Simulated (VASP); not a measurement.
# Rh (Fm-3m) in VASP: further runs

Runs on Rh. Level: LDA. Tasks: elastic constants, band structure.

All numbers are computed with VASP 6.6.1; they aren't measurements. Logs are shortened: lines on timing, memory, paths and dates and some standing lists are left out, and cuts for length are marked.

### 1 The cell of the first run

It takes space group Fm-3m (No. 225, cubic). Conventional cell: a = 3.796 Å, b = 3.796 Å, c = 3.796 Å, α = 90.00°, β = 90.00°, γ = 90.00°. Within 3.5 Å of Rh (site symmetry m-3m) lie 12 Rh at 2.68 Å.

### 2 Elastic constants, LDA

File INCAR:

```
PREC = Accurate
ENCUT = 600
EDIFF = 1E-8
ISMEAR = -1
SIGMA = 0.05
LREAL = False
LASPH = True
NELM = 60
ALGO = Fast
ISIF = 3
LWAVE = False
LCHARG = False
GGA = CA
NBANDS = 14
IBRION = 6
NFREE = 2
POTIM = 0.015
NSW = 1
```

File KPOINTS:

```
regular mesh
0
Gamma
  9 9 9
```

File POSCAR:

```
Rh
1.0
    0.0000000000      1.8978500000      1.8978500000
    1.8978500000      0.0000000000      1.8978500000
    1.8978500000      1.8978500000      0.0000000000
Rh
1
Direct
    0.0000000000      0.0000000000      0.0000000000
```

Potentials or basis: VASP PAW LDA potentials, release 64 (Rh_pv).

Run with:

```bash
$ cat potpaw_LDA.64/Rh_pv/POTCAR > POTCAR
$ mpirun -np 1 vasp_std > vasp.out
```

OUTCAR:

```text
PREC = Accurate
   ENCUT = 600
   EDIFF = 1E-8
   ISMEAR = -1
   LREAL = False
   LASPH = True
   NELM = 60
   ISIF = 3
   GGA = CA
   IBRION = 6
   NFREE = 2
   POTIM = 0.015
   NSW = 1

 ion  position               nearest neighbor table
   1  0.000  0.000  0.000-

  LATTYP: Found a face centered cubic cell.
 ALAT       =     3.7957000000

  Lattice vectors:

 A1 = (   0.0000000000,   1.8978500000,   1.8978500000)
 A2 = (   1.8978500000,   0.0000000000,   1.8978500000)
 A3 = (   1.8978500000,   1.8978500000,   0.0000000000)

Analysis of symmetry for initial positions (statically):
=====================================================================
 Subroutine PRICEL returns:
 Original cell was already a primitive cell.

 Routine SETGRP: Setting up the symmetry group for a
 face centered cubic supercell.

 Subroutine GETGRP returns: Found 48 space group operations
 (whereof 48 operations were pure point group operations)
 out of a pool of 48 trial point group operations.

The static configuration has the point symmetry O_h .

Analysis of symmetry for dynamics (positions and initial velocities):
=====================================================================
 Subroutine PRICEL returns:
 Original cell was already a primitive cell.

 Routine SETGRP: Setting up the symmetry group for a
 face centered cubic supercell.

 Subroutine GETGRP returns: Found 48 space group operations
 (whereof 48 operations were pure point group operations)
 out of a pool of 48 trial point group operations.

The dynamic configuration has the point symmetry O_h .

 Subroutine INISYM returns: Found 48 space group operations
 (whereof 48 operations are pure point group operations),
 and found     1 'primitive' translations

----------------------------------------------------------------------------------------

                                     Primitive cell

  volume of cell :      13.6715

  direct lattice vectors                    reciprocal lattice vectors
     0.000000000  1.897850000  1.897850000    -0.263456016  0.263456016  0.263456016
     1.897850000  0.000000000  1.897850000     0.263456016 -0.263456016  0.263456016
     1.897850000  1.897850000  0.000000000     0.263456016  0.263456016 -0.263456016

  length of vectors
     2.683965209  2.683965209  2.683965209     0.456319205  0.456319205  0.456319205

  position of ions in fractional coordinates (direct lattice)
     0.000000000  0.000000000  0.000000000

  ion indices of the primitive-cell ions
   primitive index   ion index
                 1           1

----------------------------------------------------------------------------------------

 KPOINTS: regular mesh

Automatic generation of k-mesh.
 Grid dimensions read from file:
 generate k-points for:    9    9    9

 Generating k-lattice:

  Cartesian coordinates                     Fractional coordinates (reciprocal lattice)
    -0.029272891  0.029272891  0.029272891     0.111111111  0.000000000  0.000000000
     0.029272891 -0.029272891  0.029272891     0.000000000  0.111111111  0.000000000
     0.029272891  0.029272891 -0.029272891     0.000000000  0.000000000  0.111111111

  Length of vectors
     0.050702134  0.050702134  0.050702134

[... 99 lines left out ...]
  ext. energy  EPLUGINS =         0.00000000
  ---------------------------------------------------
  free energy    TOTEN  =        -8.67096252 eV

  energy without entropy =       -8.66213312  energy(sigma->0) =       -8.66654782

------------------------ aborting loop because EDIFF is reached ----------------------------------------

  FORCE on cell =-STRESS in cart. coord.  units (eV):
  Direction    XX          YY          ZZ          XY          YZ          ZX
  --------------------------------------------------------------------------------------
  -------------------------------------------------------------------------------------
  Total       -0.7635513     -0.7635513     -0.7635513      0.0000000     -0.0000000      0.0000000
  in kB      -89.4814759    -89.4814759    -89.4814759      0.0000000     -0.0000000      0.0000000
  external PRESSURE =     -89.4814759 kB  Pullay stress =       0.0000000 kB
[... 86 lines left out ...]
  FREE ENERGIE OF THE ION-ELECTRON SYSTEM (eV)
  ---------------------------------------------------
  free  energy   TOTEN  =        -8.6778571143 eV

  energy  without entropy=       -8.6691877631  energy(sigma->0) =       -8.67352244

[... ionic steps 4 to 12 ...]

--------------------------------------- Ionic step       13  -------------------------------------------

 number of electron      15.0000002 magnetization

------------------------ aborting loop because EDIFF is reached ----------------------------------------
[... 65 lines left out ...]
--------------------------------------- Ionic step       15  -------------------------------------------

 number of electron      15.0000001 magnetization

 Free energy of the ion-electron system (eV)
  ---------------------------------------------------
  ext. energy  EPLUGINS =         0.00000000
  ---------------------------------------------------
  free energy    TOTEN  =        -8.67096182 eV

  energy without entropy =       -8.66213209  energy(sigma->0) =       -8.66654696

 E-fermi :  11.7407     XC(G=0): -14.3893

 val. band max:       11.7403192115   @ k =  -0.3333   0.3333   0.0000
 cond. band min:      11.7733868454   @ k =  -0.4444   0.4444   0.1111
 fundamental gap:      0.0330676339
 Fermi energy:        11.7406721395

 k-point     1 :       0.0000    0.0000    0.0000
  band No.  band energies     occupation
      1     -34.3769      2.00000
      2     -34.3769      2.00000
      3     -34.3769      2.00000
      4       3.7431      2.00000
      5       8.6726      2.00000
      6       8.6726      2.00000
      7       8.6726      2.00000
      8      10.8035      2.00000
      9      10.8035      2.00000
     10      27.7706      0.00000
     11      32.1115      0.00000
     12      33.1911      0.00000
     13      33.1911      0.00000
     14      33.1911      0.00000
[... 377 lines left out ...]
      1     -35.0717      2.00000
      2     -34.6472      2.00000
      3     -34.6472      2.00000
      4       5.4970      2.00000
      5       5.8446      2.00000
      6      12.3125      0.00002
      7      12.6095      0.00000
      8      12.6095      0.00000
      9      14.3693      0.00000
     10      24.9082      0.00000
     11      25.4274      0.00000
     12      25.4274      0.00000
     13      32.1048      0.00000
     14      34.7491      0.00000

 [... further k-points ...]

------------------------ aborting loop because EDIFF is reached ----------------------------------------

  FORCE on cell =-STRESS in cart. coord.  units (eV):
  Direction    XX          YY          ZZ          XY          YZ          ZX
  --------------------------------------------------------------------------------------
  -------------------------------------------------------------------------------------
  Total       -0.7609986     -0.7609986     -0.7609986     -0.0000000     -0.0000000     -0.0000000
  in kB      -89.1823284    -89.1823284    -89.1823284     -0.0000000     -0.0000000     -0.0000000
  external PRESSURE =     -89.1823284 kB  Pullay stress =       0.0000000 kB
[... 16 lines left out ...]
  FREE ENERGIE OF THE ION-ELECTRON SYSTEM (eV)
  ---------------------------------------------------
  free  energy   TOTEN  =        -8.6709618176 eV

  energy  without entropy=       -8.6621320929  energy(sigma->0) =       -8.66654696

 INTERNAL STRAIN TENSORS FROM STRAINED CELLS
 ============================================

 INTERNAL STRAIN TENSOR FOR ION    1 for displacements in x,y,z  (eV/Angst):
          X           Y           Z          XY          YZ          ZX
  --------------------------------------------------------------------------------
  x    -0.00000    -0.00000    -0.00000     0.00000     0.00000     0.00000
  y    -0.00000     0.00000     0.00000    -0.00000     0.00000     0.00000
  z     0.00000     0.00000     0.00000     0.00000     0.00000     0.00000

 INTERNAL STRAIN TENSORS FROM DISPLACED ATOMS
 ============================================

 INTERNAL STRAIN TENSOR FOR ION    1 for displacements in x,y,z  (eV/Angst):
          X           Y           Z          XY          YZ          ZX
  --------------------------------------------------------------------------------
  x     0.00000     0.00000     0.00000     0.00000     0.00000     0.00000
  y     0.00000     0.00000     0.00000     0.00000     0.00000     0.00000
  z     0.00000     0.00000     0.00000     0.00000     0.00000     0.00000

 Eigenvectors and eigenvalues of the dynamical matrix
 ----------------------------------------------------

   1 f/i=    0.000000 THz     0.000000 2PiTHz    0.000000 cm-1     0.000000 meV
             X         Y         Z           dx          dy          dz
      0.000000  0.000000  0.000000     0.389043    0.921220    0.000000

   2 f/i=    0.000000 THz     0.000000 2PiTHz    0.000000 cm-1     0.000000 meV
             X         Y         Z           dx          dy          dz
      0.000000  0.000000  0.000000     0.000000    0.000000    1.000000

   3 f/i=    0.000000 THz     0.000000 2PiTHz    0.000000 cm-1     0.000000 meV
             X         Y         Z           dx          dy          dz
      0.000000  0.000000  0.000000    -0.921220    0.389043    0.000000

--------------------------------------------------------------------------------------------------------

 ELASTIC MODULI CONTR FROM IONIC RELAXATION (kBar)
 Direction    XX          YY          ZZ          XY          YZ          ZX
 --------------------------------------------------------------------------------
 XX           0.0000      0.0000      0.0000      0.0000      0.0000      0.0000
 YY           0.0000      0.0000      0.0000      0.0000      0.0000      0.0000
 ZZ           0.0000      0.0000      0.0000      0.0000      0.0000      0.0000
 XY           0.0000      0.0000      0.0000      0.0000      0.0000      0.0000
 YZ           0.0000      0.0000      0.0000      0.0000      0.0000      0.0000
 ZX           0.0000      0.0000      0.0000      0.0000      0.0000      0.0000
 --------------------------------------------------------------------------------

 TOTAL ELASTIC MODULI (kBar)
 Direction    XX          YY          ZZ          XY          YZ          ZX
 --------------------------------------------------------------------------------
 XX        4680.8068   1857.0294   1857.0294     -0.0000      0.0000     -0.0000
 YY        1857.0294   4680.8068   1857.0294     -0.0000     -0.0000      0.0000
 ZZ        1857.0294   1857.0294   4680.8068      0.0000     -0.0000     -0.0000
 XY          -0.0000     -0.0000      0.0000   2109.6495     -0.0000      0.0000
 YZ           0.0000     -0.0000     -0.0000     -0.0000   2109.6495     -0.0000
 ZX          -0.0000      0.0000     -0.0000      0.0000     -0.0000   2109.6495
 --------------------------------------------------------------------------------
```

Run time: 2.6 min. Hardware: 1 thread of Intel Xeon Platinum 8488C (Sapphire Rapids), shared host; peak memory 0.2 GiB.

Results:

```yaml
Elastic_constants_C11_C12_C44: 459, 177, 211 GPa
Voigt_bulk_modulus: 271 GPa
```

Elastic tensor in Voigt notation (GPa, in the Cartesian axes of the cell as first typed):
```
459 177 177   0   0   0
177 459 177   0   0   0
177 177 459   0   0   0
  0   0   0 211   0   0
  0   0   0   0 211   0
  0   0   0   0   0 211
```

Clamped-ion elastic tensor (GPa):
```
459 177 177   0   0   0
177 459 177   0   0   0
177 177 459   0   0   0
  0   0   0 211   0   0
  0   0   0   0 211   0
  0   0   0   0   0 211
```

Pressure term: the cell is under a tension of 8.9 GPa (a pressure of −8.9 GPa), the mean of the first three numbers on OUTCAR's first "in kB" line. By convention, VASP's IBRION = 6 tables give the curvature of the energy in logarithmic strain, while the moduli and stability follow from the slopes of stress against strain. In a stressed cell the two differ by the pressure in the nine constants of the upper-left block (C11, C12, …, C33). So 8.9 GPa was taken from those nine, and the others, such as C44, are unchanged. That makes C11 459 GPa in place of 468, and the Voigt bulk modulus 271 GPa in place of 280. The table in the OUTCAR excerpt is as VASP printed it.

Caveat: the cell is under stress, which shifts elastic constants.

### 3 Band structure, LDA, non-collinear spin, zero start, spin-orbit coupling

File INCAR:

```
SYSTEM = Rh
  GGA = CA
  LSORBIT = .True.
  MAGMOM = 0 0 0
  LORBIT = 11
  ISMEAR = 2
  SIGMA = 0.05
  LWAVE = .False.
  LCHARG = .False.
  NBANDS = 37
  PREC = Accurate
  LASPH = .True.
  LREAL = .False.
  ALGO = Normal
  EDIFF = 1E-7
  NELM = 200
  GGA_COMPAT = .False.
  ENCUT = 490
  LMAXMIX = 4
  KPAR = 2
```

File KPOINTS:

```
Automatic mesh
0
Gamma
  28 28 28
  0 0 0
```

File KPOINTS_OPT:

```
path GXWKGLUWLK,UX
12
line-mode
reciprocal
 0.0000000000  0.0000000000  0.0000000000  G
 0.5000000000  0.0000000000  0.5000000000  X

 0.5000000000  0.0000000000  0.5000000000  X
 0.5000000000  0.2500000000  0.7500000000  W

 0.5000000000  0.2500000000  0.7500000000  W
 0.3750000000  0.3750000000  0.7500000000  K

 0.3750000000  0.3750000000  0.7500000000  K
 0.0000000000  0.0000000000  0.0000000000  G

 0.0000000000  0.0000000000  0.0000000000  G
 0.5000000000  0.5000000000  0.5000000000  L

 0.5000000000  0.5000000000  0.5000000000  L
 0.6250000000  0.2500000000  0.6250000000  U

 0.6250000000  0.2500000000  0.6250000000  U
 0.5000000000  0.2500000000  0.7500000000  W

 0.5000000000  0.2500000000  0.7500000000  W
 0.5000000000  0.5000000000  0.5000000000  L

 0.5000000000  0.5000000000  0.5000000000  L
 0.3750000000  0.3750000000  0.7500000000  K

 0.6250000000  0.2500000000  0.6250000000  U
 0.5000000000  0.0000000000  0.5000000000  X
```

POSCAR is that of step 2.

Potentials or basis: VASP PAW LDA potentials, release 64 (Rh_pv).

Run with:

```bash
$ cat potpaw_LDA.64/Rh_pv/POTCAR > POTCAR
$ mpirun -np 2 vasp_ncl > vasp.out
```

OUTCAR:

```text
SYSTEM = Rh
   GGA = CA
   LSORBIT = .True.
   LORBIT = 11
   ISMEAR = 2
   PREC = Accurate
   LASPH = .True.
   LREAL = .False.
   EDIFF = 1E-7
   NELM = 200
   ENCUT = 490

 ion  position               nearest neighbor table
   1  0.000  0.000  0.000-

  LATTYP: Found a face centered cubic cell.
 ALAT       =     3.7957000000

  Lattice vectors:

 A1 = (   0.0000000000,   1.8978500000,   1.8978500000)
 A2 = (   1.8978500000,   0.0000000000,   1.8978500000)
 A3 = (   1.8978500000,   1.8978500000,   0.0000000000)

Analysis of symmetry for initial positions (statically):
=====================================================================
 Subroutine PRICEL returns:
 Original cell was already a primitive cell.

 Routine SETGRP: Setting up the symmetry group for a
[... 948 lines left out ...]

  energy  without entropy=       -8.8318719220  energy(sigma->0) =       -8.83188606

 Spin-Orbit-Coupling matrix elements

 Ion:    1  E_soc:     -0.3186320
 l=   1
     0.0000000    -0.0427673    -0.0427673
    -0.0427673     0.0000000    -0.0427673
    -0.0427673    -0.0427673     0.0000000
 l=   2
     0.0000000    -0.0017911     0.0000000    -0.0017911    -0.0085470
    -0.0017911     0.0000000    -0.0064102    -0.0017911    -0.0021367
     0.0000000    -0.0064102     0.0000000    -0.0064102     0.0000000
    -0.0017911    -0.0017911    -0.0064102     0.0000000    -0.0021367
    -0.0085470    -0.0021367     0.0000000    -0.0021367     0.0000000
 l=   3
     0.0000000     0.0000000     0.0000000     0.0000000     0.0000000     0.0000000     0.0000000
     0.0000000     0.0000000     0.0000000     0.0000000     0.0000000     0.0000000     0.0000000
     0.0000000     0.0000000     0.0000000     0.0000000     0.0000000     0.0000000     0.0000000
     0.0000000     0.0000000     0.0000000     0.0000000     0.0000000     0.0000000     0.0000000
     0.0000000     0.0000000     0.0000000     0.0000000     0.0000000     0.0000000     0.0000000
     0.0000000     0.0000000     0.0000000     0.0000000     0.0000000     0.0000000     0.0000000
     0.0000000     0.0000000     0.0000000     0.0000000     0.0000000     0.0000000     0.0000000

 total charge

# of ion       s       p       d       tot
------------------------------------------
    1        0.418   6.311   7.070  13.799

 magnetization (x)

# of ion       s       p       d       tot
------------------------------------------
    1        0.000  -0.000   0.000   0.000

 magnetization (y)

# of ion       s       p       d       tot
------------------------------------------
    1        0.000   0.000   0.000   0.000

 magnetization (z)

# of ion       s       p       d       tot
------------------------------------------
    1        0.000   0.000   0.000   0.000
```

It took 3.5 min on 2 MPI ranks of AMD EPYC 7R13 (Zen 3), shared host; peak memory 0.67 GiB.

Results:

```
Free energy                                           : -8.8319 eV
Pressure                                              : -8.6 GPa
Net moment                                            : 0.00 μB per cell
Valence electrons inside the program's atomic spheres : Rh 13.80
```

Moments on the atoms (μB; x, y, z):
```
Rh  0.00 0.00 0.00
```

Caveat: the cell stands under tension.
